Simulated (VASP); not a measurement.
# BAs (F-43m) in VASP: a series of runs

Runs on BAs. Level: PBEsol. Tasks: elastic constants, vibrations by perturbation theory.

All numbers are computed with VASP 6.6.1; they aren't measurements. Logs are shortened: lines on timing, memory, paths and dates and some standing lists are left out, and cuts for length are marked.

## Step 1: The cell of the first run

The structure is cubic, space group F-43m (No. 216). The conventional cell has a = 4.768 Å, b = 4.768 Å, c = 4.768 Å, α = 90.00°, β = 90.00°, γ = 90.00°. Within 2.7 Å of B (site symmetry -43m) lie 4 As at 2.06 Å. As (site symmetry -43m) has 4 B at 2.06 Å within 2.7 Å.

## Step 2: Elastic constants, PBEsol

Contents of INCAR:

```
ALGO = Normal
EDIFF = 1E-8
ENCUT = 600
GGA = PS
IBRION = 6
ISIF = 3
ISMEAR = 0
LASPH = True
LCHARG = False
LREAL = False
LWAVE = False
NBANDS = 11
NELM = 60
NFREE = 2
NSW = 1
POTIM = 0.015
PREC = Accurate
SIGMA = 0.01
```

Contents of KPOINTS:

```
k-points
0
Gamma
  10 10 10
```

Contents of POSCAR:

```
BAs
1.0
    0.0000000000      2.3839378997      2.3839378997
    2.3839378997      0.0000000000      2.3839378997
    2.3839378997      2.3839378997      0.0000000000
B As
1 1
Direct
    0.0000000000      0.0000000000      0.0000000000
    0.2500000000      0.2500000000      0.2500000000
```

Potentials or basis: VASP PAW PBE potentials, release 64 (B, As).

Launch:

```sh
> cat potpaw_PBE.64/B/POTCAR potpaw_PBE.64/As/POTCAR > POTCAR
> mpirun -np 1 vasp_std > vasp.out
```

OUTCAR:

```text
EDIFF = 1E-8
   ENCUT = 600
   GGA = PS
   IBRION = 6
   ISIF = 3
   ISMEAR = 0
   LASPH = True
   LREAL = False
   NELM = 60
   NFREE = 2
   NSW = 1
   POTIM = 0.015
   PREC = Accurate

 ion  position               nearest neighbor table
   1  0.000  0.000  0.000-   2 2.06   2 2.06   2 2.06   2 2.06
   2  0.250  0.250  0.250-   1 2.06   1 2.06   1 2.06   1 2.06

  LATTYP: Found a face centered cubic cell.
 ALAT       =     4.7678757994

  Lattice vectors:

 A1 = (   0.0000000000,   2.3839378997,   2.3839378997)
 A2 = (   2.3839378997,   0.0000000000,   2.3839378997)
 A3 = (   2.3839378997,   2.3839378997,   0.0000000000)

Analysis of symmetry for initial positions (statically):
=====================================================================
 Subroutine PRICEL returns:
 Original cell was already a primitive cell.

 Routine SETGRP: Setting up the symmetry group for a
 face centered cubic supercell.

 Subroutine GETGRP returns: Found 24 space group operations
 (whereof 24 operations were pure point group operations)
 out of a pool of 48 trial point group operations.

The static configuration has the point symmetry T_d .

Analysis of symmetry for dynamics (positions and initial velocities):
=====================================================================
 Subroutine PRICEL returns:
 Original cell was already a primitive cell.

 Routine SETGRP: Setting up the symmetry group for a
 face centered cubic supercell.

 Subroutine GETGRP returns: Found 24 space group operations
 (whereof 24 operations were pure point group operations)
 out of a pool of 48 trial point group operations.

The dynamic configuration has the point symmetry T_d .

 Subroutine INISYM returns: Found 24 space group operations
 (whereof 24 operations are pure point group operations),
 and found     1 'primitive' translations

----------------------------------------------------------------------------------------

                                     Primitive cell

  volume of cell :      27.0966

  direct lattice vectors                    reciprocal lattice vectors
     0.000000000  2.383937900  2.383937900    -0.209737007  0.209737007  0.209737007
     2.383937900  0.000000000  2.383937900     0.209737007 -0.209737007  0.209737007
     2.383937900  2.383937900  0.000000000     0.209737007  0.209737007 -0.209737007

  length of vectors
     3.371397310  3.371397310  3.371397310     0.363275152  0.363275152  0.363275152

  position of ions in fractional coordinates (direct lattice)
     0.000000000  0.000000000  0.000000000
     0.250000000  0.250000000  0.250000000

  ion indices of the primitive-cell ions
   primitive index   ion index
                 1           1
                 2           2

----------------------------------------------------------------------------------------

 KPOINTS: k-points

Automatic generation of k-mesh.
 Grid dimensions read from file:
 generate k-points for:   10   10   10

 Generating k-lattice:

[... 104 lines left out ...]
 Free energy of the ion-electron system (eV)
  ---------------------------------------------------
  ext. energy  EPLUGINS =         0.00000000
  ---------------------------------------------------
  free energy    TOTEN  =       -12.20430159 eV

  energy without entropy =      -12.20430159  energy(sigma->0) =      -12.20430159

------------------------ aborting loop because EDIFF is reached ----------------------------------------

  FORCE on cell =-STRESS in cart. coord.  units (eV):
  Direction    XX          YY          ZZ          XY          YZ          ZX
  --------------------------------------------------------------------------------------
  -------------------------------------------------------------------------------------
  Total        0.1475269      0.1475269      0.1475269      0.0000000      0.0000000     -0.0000000
  in kB        8.7230212      8.7230212      8.7230212      0.0000000      0.0000000     -0.0000000
  external PRESSURE =       8.7230212 kB  Pullay stress =       0.0000000 kB
[... 89 lines left out ...]
  FREE ENERGIE OF THE ION-ELECTRON SYSTEM (eV)
  ---------------------------------------------------
  free  energy   TOTEN  =       -12.1966917890 eV

  energy  without entropy=      -12.1966917890  energy(sigma->0) =      -12.19669179

[... ionic steps 4 to 14 ...]

--------------------------------------- Ionic step       15  -------------------------------------------

 number of electron       8.0000000 magnetization

------------------------ aborting loop because EDIFF is reached ----------------------------------------
[... 67 lines left out ...]
--------------------------------------- Ionic step       17  -------------------------------------------

 number of electron       8.0000000 magnetization

 Free energy of the ion-electron system (eV)
  ---------------------------------------------------
  ext. energy  EPLUGINS =         0.00000000
  ---------------------------------------------------
  free energy    TOTEN  =       -12.20240836 eV

  energy without entropy =      -12.20240836  energy(sigma->0) =      -12.20240836

 E-fermi :   6.2832     XC(G=0): -10.7554

 val. band max:        6.2130246738   @ k =   0.0000   0.0000   0.0000
 cond. band min:       7.1754020027   @ k =   0.0000   0.4000   0.4000
 fundamental gap:      0.9623773289
 Fermi energy:         6.2832381185

 k-point     1 :       0.0000    0.0000    0.0000
  band No.  band energies     occupation
      1      -9.3826      2.00000
      2       6.0007      2.00000
      3       6.1080      2.00000
      4       6.2130      2.00000
      5       9.2727      0.00000
      6       9.3527      0.00000
      7       9.4357      0.00000
      8      10.8617      0.00000
      9      15.4816      0.00000
     10      19.0607      0.00000
     11      19.0610      0.00000
[... 309 lines left out ...]
 k-point    24 :       0.4000    0.3000    0.0000
  band No.  band energies     occupation
      1      -6.7151      2.00000
      2      -0.3938      2.00000
      3       2.1018      2.00000
      4       2.5756      2.00000
      5       7.7047      0.00000
      6       9.3987      0.00000
      7      14.9592      0.00000
      8      15.2108      0.00000
      9      18.1286      0.00000
     10      21.8654      0.00000
     11      21.9476      0.00000

 [... further k-points ...]
[... 5 lines left out ...]
  --------------------------------------------------------------------------------------
  -------------------------------------------------------------------------------------
  Total        0.1476782      0.1513052      0.1513052      0.0000000      0.1176283      0.0000000
  in kB        8.7319677      8.9464270      8.9464270      0.0000000      6.9551664      0.0000000
  external PRESSURE =       8.8749406 kB  Pullay stress =       0.0000000 kB
[... 17 lines left out ...]
  FREE ENERGIE OF THE ION-ELECTRON SYSTEM (eV)
  ---------------------------------------------------
  free  energy   TOTEN  =       -12.2024083604 eV

  energy  without entropy=      -12.2024083604  energy(sigma->0) =      -12.20240836

 INTERNAL STRAIN TENSORS FROM STRAINED CELLS
 ============================================

 INTERNAL STRAIN TENSOR FOR ION    1 for displacements in x,y,z  (eV/Angst):
          X           Y           Z          XY          YZ          ZX
  --------------------------------------------------------------------------------
  x     0.00000    -0.00000     0.00000     0.00000     7.84294    -0.00000
  y    -0.00000     0.00000     0.00000     0.00000     0.00000     7.84295
  z    -0.00000    -0.00000     0.00000     7.84287    -0.00000     0.00000

 INTERNAL STRAIN TENSORS FROM DISPLACED ATOMS
 ============================================

 INTERNAL STRAIN TENSOR FOR ION    1 for displacements in x,y,z  (eV/Angst):
          X           Y           Z          XY          YZ          ZX
  --------------------------------------------------------------------------------
  x     0.00000     0.00000     0.00000     0.00000     7.84270     0.00000
  y     0.00000     0.00000     0.00000     0.00000     0.00000     7.84270
  z     0.00000     0.00000     0.00000     7.84270     0.00000     0.00000

 INTERNAL STRAIN TENSOR FOR ION    2 for displacements in x,y,z  (eV/Angst):
          X           Y           Z          XY          YZ          ZX
  --------------------------------------------------------------------------------
  x     0.00000    -0.00000    -0.00000     0.00000    -7.83814     0.00000
  y    -0.00000    -0.00000    -0.00000     0.00000     0.00000    -7.83814
  z    -0.00000    -0.00000     0.00000    -7.83814     0.00000     0.00000

 Eigenvectors and eigenvalues of the dynamical matrix
 ----------------------------------------------------

   1 f  =   20.863282 THz   131.087869 2PiTHz  695.924187 cm-1    86.283564 meV
             X         Y         Z           dx          dy          dz
      0.000000  0.000000  0.000000     0.000000    0.934824    0.000000
      1.191969  1.191969  1.191969     0.000000   -0.355112    0.000000
[... 21 lines left out ...]
   6 f/i=    0.000115 THz     0.000723 2PiTHz    0.003838 cm-1     0.000476 meV
             X         Y         Z           dx          dy          dz
      0.000000  0.000000  0.000000     0.000000    0.000000   -0.355112
      1.191969  1.191969  1.191969     0.000000    0.000000   -0.934824

--------------------------------------------------------------------------------------------------------

 ELASTIC MODULI CONTR FROM IONIC RELAXATION (kBar)
 Direction    XX          YY          ZZ          XY          YZ          ZX
 --------------------------------------------------------------------------------
 XX          -0.0000     -0.0000     -0.0000     -0.0000     -0.0000     -0.0000
 YY          -0.0000     -0.0000     -0.0000     -0.0000     -0.0000     -0.0000
 ZZ          -0.0000     -0.0000     -0.0000      0.0000     -0.0000     -0.0000
 XY          -0.0000     -0.0000      0.0000   -216.0121      0.0000      0.0000
 YZ          -0.0000     -0.0000     -0.0000      0.0000   -216.0121      0.0000
 ZX          -0.0000     -0.0000     -0.0000      0.0000      0.0000   -216.0121
 --------------------------------------------------------------------------------

 TOTAL ELASTIC MODULI (kBar)
 Direction    XX          YY          ZZ          XY          YZ          ZX
 --------------------------------------------------------------------------------
 XX        2800.5127    753.4442    753.4442     -0.0000     -0.0000     -0.0000
 YY         753.4442   2800.5127    753.4442     -0.0000     -0.0000     -0.0000
 ZZ         753.4442    753.4442   2800.5127      0.0000     -0.0000     -0.0000
 XY          -0.0000     -0.0000      0.0000   1504.8175      0.0000      0.0000
 YZ          -0.0000     -0.0000     -0.0000      0.0000   1504.8175      0.0000
 ZX          -0.0000     -0.0000     -0.0000      0.0000      0.0000   1504.8175
 --------------------------------------------------------------------------------
```

Run time: 23 min. Hardware: 1 thread of AMD EPYC 7R13, shared host; peak memory 0.29 GiB.

Results:

```
Elastic constants C11, C12, C44                         : 281, 76, 150 GPa
Voigt bulk modulus                                      : 144 GPa
Highest phonon frequency at Γ, LO-TO splitting left out : 696 cm⁻¹
```

Phonon frequencies in cm⁻¹ (negative: imaginary):
```
              q point        frequencies
(0.000, 0.000, 0.000)  0 0 0 696 696 696
```

Elastic tensor in Voigt notation (GPa, in the Cartesian axes of the cell as first typed):
```
281  76  76   0   0   0
 76 281  76   0   0   0
 76  76 281   0   0   0
  0   0   0 150   0   0
  0   0   0   0 150   0
  0   0   0   0   0 150
```

Clamped-ion elastic tensor (GPa):
```
281  76  76   0   0   0
 76 281  76   0   0   0
 76  76 281   0   0   0
  0   0   0 172   0   0
  0   0   0   0 172   0
  0   0   0   0   0 172
```

On the elastic constants: the cell is under a pressure of 0.87 GPa, the mean of the first three numbers on OUTCAR's first "in kB" line. By convention, VASP's IBRION = 6 tables give the curvature of the energy in logarithmic strain, while the moduli and stability follow from the slopes of stress against strain. In a stressed cell the two differ by the pressure in the nine constants of the upper-left block (C11, C12, …, C33). So 0.87 GPa was added to those nine, and the others, such as C44, are unchanged. That makes C11 281 GPa in place of 280. The table in the OUTCAR excerpt is as VASP printed it.

Caveat: the PAW data sets were made with another functional, which shifts forces and pressure a little.

[end of part 1 of 3]
